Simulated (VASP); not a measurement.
# Na (P6_3/mmc) in VASP: further runs, part 2 of 2

VASP 6.6.1.

### Step 3. Single point, PBEsol

This run uses another cell than the first one, of 18.12 Å³/atom.

Input file INCAR:

```
  ALGO = Fast
  EDIFF = 1E-7
  ENCUT = 520
  GGA = PS
  ISIF = 2
  ISMEAR = -1
  LASPH = True
  LCHARG = False
  LREAL = False
  LWAVE = False
  NBANDS = 22
  NELM = 60
  PREC = Accurate
  SIGMA = 0.05
```

Input file KPOINTS:

```
k-points
0
Gamma
  8 8 3
```

Input file POSCAR:

```
Na
1.0
    2.9685572510      0.0000000000      0.0000000000
   -1.4842786255      2.5708459919      0.0000000000
    0.0000000000      0.0000000000      9.4993213310
Na
4
Direct
    0.6666666667      0.3333333333      0.7500000000
    0.0000000000      0.0000000000      0.5000000000
    0.3333333333      0.6666666667      0.2500000000
    0.0000000000      0.0000000000      0.0000000000
```

Potentials or basis: VASP PAW PBE potentials, release 64 (Na_pv).

Started as:

```console
$ cat potpaw_PBE.64/Na_pv/POTCAR > POTCAR
$ mpirun -np 1 vasp_std > vasp.out
```

It took 1.7 min on 1 thread of Intel Xeon 8259CL, shared host; peak memory 0.16 GiB.

Results (log left out):

| Quantity | Value |
| --- | --- |
| Free energy | -2.9988 eV |
| Pressure | 20.1 GPa |
| Band gap on the k mesh | zero (bands 14 and 15 overlap by 4.85 eV) |

Levels at points of the mesh, in eV from the Fermi level:
```tsv
k point	band 11	band 12	band 13	band 14	band 15	band 16	band 17	band 18
(0.00, 0.00, 0.00)	-24.79	-24.78	-5.21	-3.45	-3.45	0.85	1.85	8.52
(0.50, 0.00, 0.00)	-24.84	-24.82	0.21	0.45	1.44	1.84	2.12	2.37
```

Caveat: the cell stands under pressure; the PAW data sets were made with another functional, which shifts forces and pressure a little.

### Step 4. Single point, PBEsol

This run uses another cell than the first one, of 22.02 Å³/atom.

Input file INCAR:

```
PREC = Accurate
ENCUT = 520
EDIFF = 1E-6
ISMEAR = -1
SIGMA = 0.05
LREAL = False
LASPH = True
NELM = 60
ALGO = Normal
ISIF = 2
LWAVE = False
LCHARG = False
GGA = PS
NBANDS = 22
```

Input file KPOINTS:

```
Automatic mesh
0
Gamma
  8 8 3
```

Input file POSCAR:

```
Na
1.0
    3.1673321651      0.0000000000      0.0000000000
   -1.5836660826      2.7429901172      0.0000000000
    0.0000000000      0.0000000000     10.1373703450
Na
4
Direct
    0.6666666667      0.3333333333      0.7500000000
    0.0000000000      0.0000000000      0.5000000000
    0.3333333333      0.6666666667      0.2500000000
    0.0000000000      0.0000000000      0.0000000000
```

Potentials or basis: VASP PAW PBE potentials, release 64 (Na_pv).

Started as:

```console
$ cat potpaw_PBE.64/Na_pv/POTCAR > POTCAR
$ mpirun -np 1 vasp_std > vasp.out
```

OUTCAR:

```text
PREC = Accurate
   ENCUT = 520
   EDIFF = 1E-6
   ISMEAR = -1
   LREAL = False
   LASPH = True
   NELM = 60
   ISIF = 2
   GGA = PS

 ion  position               nearest neighbor table
   1  0.667  0.333  0.750-
   2  0.000  0.000  0.500-
   3  0.333  0.667  0.250-
   4  0.000  0.000  0.000-

  LATTYP: Found a hexagonal cell.
[... 692 lines left out ...]

  FORCE on cell =-STRESS in cart. coord.  units (eV):
  Direction    XX          YY          ZZ          XY          YZ          ZX
  --------------------------------------------------------------------------------------
  -------------------------------------------------------------------------------------
  Total        5.5073758      5.5073758      5.5061850     -0.0000000     -0.0000000      0.0000000
  in kB      100.1871738    100.1871738    100.1655120     -0.0000000     -0.0000000      0.0000000
  external PRESSURE =     100.1799532 kB  Pullay stress =       0.0000000 kB

 VOLUME and BASIS-vectors are now :
 -----------------------------------------------------------------------------
  energy-cutoff  :      520.00
  volume of cell :       88.07
      direct lattice vectors                 reciprocal lattice vectors
     3.167332165  0.000000000  0.000000000     0.315723122  0.182282830  0.000000000
    -1.583666083  2.742990117  0.000000000     0.000000000  0.364565659  0.000000000
     0.000000000  0.000000000 10.137370345     0.000000000  0.000000000  0.098644911

 POSITION                                       TOTAL-FORCE (eV/Angst)
 -----------------------------------------------------------------------------------
      1.58367      0.91433      7.60303        -0.000000      0.000000     -0.000000
      0.00000      0.00000      5.06869        -0.000000      0.000000      0.000000
     -0.00000      1.82866      2.53434         0.000000     -0.000000      0.000000
      0.00000      0.00000      0.00000        -0.000000      0.000000      0.000000
 -----------------------------------------------------------------------------------
    total drift:                               -0.000000      0.000000     -0.000000

  FREE ENERGIE OF THE ION-ELECTRON SYSTEM (eV)
  ---------------------------------------------------
  free  energy   TOTEN  =        -4.4014482022 eV

  energy  without entropy=       -4.3907628747  energy(sigma->0) =       -4.39610554
```

OSZICAR:

```text
N       E                     dE             d eps       ncg     rms          rms(c)
DAV:   1     0.269884971327E+03    0.26988E+03   -0.15506E+04   880   0.148E+03
DAV:   2     0.964241074222E+01   -0.26024E+03   -0.25598E+03   892   0.411E+02
DAV:   3    -0.419665088101E+01   -0.13839E+02   -0.13769E+02  1078   0.114E+02
DAV:   4    -0.442689665865E+01   -0.23025E+00   -0.23017E+00  1000   0.158E+01
DAV:   5    -0.443192619758E+01   -0.50295E-02   -0.50295E-02  1036   0.234E+00    0.794E-01
DAV:   6    -0.441177084335E+01    0.20155E-01   -0.13703E-02  1048   0.177E+00    0.460E-01
DAV:   7    -0.440184741892E+01    0.99234E-02   -0.11414E-02  1096   0.143E+00    0.104E-01
DAV:   8    -0.440144857931E+01    0.39884E-03   -0.14422E-03  1030   0.606E-01    0.715E-03
DAV:   9    -0.440144885154E+01   -0.27223E-06   -0.29442E-05  1048   0.734E-02    0.383E-03
DAV:  10    -0.440144820222E+01    0.64932E-06   -0.16432E-06   786   0.141E-02
   1 F= -.44014482E+01 E0= -.43961055E+01  d E =-.106853E-01
```

stdout:

```text
POSCAR found type information on POSCAR Na
 POSCAR found :  1 types and       4 ions
 scaLAPACK will be used
 -----------------------------------------------------------------------------
|                                                                             |
|                                                                             |
|     You enforced a specific xc type in the INCAR file but a different       |
|     I HOPE YOU KNOW WHAT YOU ARE DOING!                                     |
|                                                                             |
 -----------------------------------------------------------------------------

 LDA part: xc-table for (Slater+PW92), standard interpolation
 POSCAR, INCAR and KPOINTS ok, starting setup
 FFT: planning ... GRIDC
 FFT: planning ... GRID_SOFT
 FFT: planning ... GRID
 WAVECAR not read
 entering main loop
```

It took 52 s on 1 thread of Intel Xeon 8259CL, shared host; peak memory 0.17 GiB.

Results:

```
Free energy            : -4.4014 eV
Pressure               : 10.0 GPa
Band gap on the k mesh : zero (bands 14 and 15 overlap by 4.37 eV)
```

Caveat: the cell stands under pressure; the PAW data sets were made with another functional, which shifts forces and pressure a little.

### Step 5. The runs side by side

| cell | gap on the mesh (eV) | pressure (GPa) |
| --- | --- | --- |
| a = 2.848, b = 2.848, c = 9.104 Å, angles 90.0, 90.0, 120.0°, 4 atoms | none | 30.1 |
| a = 2.969, b = 2.969, c = 9.499 Å, angles 90.0, 90.0, 120.0°, 4 atoms | none | 20.1 |
| a = 3.167, b = 3.167, c = 10.137 Å, angles 90.0, 90.0, 120.0°, 4 atoms | none | 10.0 |

Alike in all rows: task single point; level PBEsol; potentials or basis VASP PAW PBE potentials, release 64 (Na_pv); no spin polarisation; k mesh 8 × 8 × 3; cutoff (eV) 520; smearing fermi-dirac 0.05 eV.

Caveats: the cell stands under pressure; the PAW data sets were made with another functional, which shifts forces and pressure a little.

Absolute energies hang on the potentials; compare differences alone.
